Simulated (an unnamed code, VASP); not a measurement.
# One calculation of N, two programs

```
N
1.0
     9.00000    0.00000    0.00000
     0.00000    9.50000    0.00000
     0.00000    0.00000   10.00000
N
2
Direct
  0.50000 0.50000 0.44500
  0.50000 0.50000 0.55500
```

Alike in both runs: functional PBEsol; k mesh 1 × 1 × 1; no spin polarisation.

The unnamed code relaxed the structure, and its values are those at the end. VASP's run is a single point on that final structure, the one shown.

```csv
,VASP,unnamed code
version,VASP 6.6.1,unnamed code
potentials or method,"VASP PAW PBE potentials, release 64 (N), cutoff 520 eV","plane waves, PAW"
occupations,"methfessel-paxton of order 1, width 0.02 eV","cold, width 0.02 eV"
valence electrons in the cell,10,10
```

|  | VASP | unnamed code | unnamed code less VASP |
| --- | --- | --- | --- |
| rms of the force components (eV/Å) | 1.085 | 0.005 | -1.0803 |

VASP's potentials were made for PBE, not for PBEsol. The unnamed code's warnings: stress scf threshold loose.

Noted on VASP's run: the standard files for N, O and F lose accuracy on very short bonds.
